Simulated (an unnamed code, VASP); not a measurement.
# Ge in VASP and in the unnamed code

Contents of POSCAR:

```
Ge
1.0
    0.0000000000      2.8368735119      2.8368735119
    2.8368735119      0.0000000000      2.8368735119
    2.8368735119      2.8368735119      0.0000000000
Ge
2
Direct
    0.0000000000      0.0000000000      0.0000000000
    0.2500000000      0.2500000000      0.2500000000
```

Contents of INCAR.step1:

```
SYSTEM = Ge
ALGO = Normal
EDIFF = 1E-5
ENCUT = 520
GGA = PE
ISIF = 2
ISMEAR = -1
KPAR = 4
LASPH = .TRUE.
LCHARG = .FALSE.
LREAL = .FALSE.
LWAVE = .TRUE.
NBANDS = 21
NELM = 80
PREC = Accurate
SIGMA = 0.02
```

INCAR.step2

```
SYSTEM = Ge
ALGO = Normal
EDIFF = 1E-7
ENCUT = 520
GGA = PE
HFSCREEN = 0.2079
ISIF = 2
ISMEAR = -1
ISTART = 1
KPAR = 4
LASPH = .TRUE.
LCHARG = .FALSE.
LHFCALC = .TRUE.
LREAL = .FALSE.
LWAVE = .FALSE.
NBANDS = 21
NELM = 80
PREC = Accurate
PRECFOCK = Normal
SIGMA = 0.02
```

KPOINTS

```
k-points
0
G
  6 6 6
  0 0 0
```

Input for the unnamed code:

```yaml
crystal:
  lattice:
    - [0.0, 2.8368735119, 2.8368735119]
    - [2.8368735119, 0.0, 2.8368735119]
    - [2.8368735119, 2.8368735119, 0.0]
  atoms:
    - { symbol: Ge, position: [0.0, 0.0, 0.0] }
    - { symbol: Ge, position: [0.25, 0.25, 0.25] }
kpoints:
  mp_grid: { grid: [6, 6, 6] }
  band_path:
    path:
      - [0.0, 0.0, 0.0]
      - [0.5, 0.0, 0.5]
      - [0.625, 0.25, 0.625]
      - [0.375, 0.375, 0.75]
      - [0.5, 0.5, 0.5]
      - [0.5, 0.25, 0.75]
    npoints: 1
hamiltonian:
  xc: hse06
scf:
  occupations: { method: fermi_dirac, width: 0.02 }
  n_extra_bands: 4
output:
  forces: true
  stress: true
  eigenvalues: true
```

Alike in both runs: task single point; functional HSE06; k mesh 6 × 6 × 6; occupations fermi-dirac, width 0.02 eV; no spin polarisation.

|  | VASP | unnamed code |
| --- | --- | --- |
| version | VASP 6.6.1 | unnamed code |
| potentials or method | VASP PAW PBE potentials, release 64 (Ge_d) | plane waves, PAW |
| plane-wave cutoff (eV) | 520 | 420 |
| valence electrons in the cell | 28 | 28 |

|  | VASP | unnamed code | unnamed code less VASP |
| --- | --- | --- | --- |
| gap on the k mesh at the Fermi level (eV) | 0.78 | 0.78 | -0.008 |
| pressure (GPa) | 0.3 | 0.4 | +0.09 |

The unnamed code's warnings: stress exchange threshold loose, stress scf threshold loose.

Run times:

- unnamed code: 34 s of wall time on 4 threads of an Arm Neoverse V1, started by `dft run input.yaml --threads 4 --pin off --max-ram 7372MiB --backend cpu --events-out ev --progress --plain --runs-dir out`.

Each run was timed once on a shared host, so it is rough. A time includes anything else that the run computed. The unnamed code was a development build.
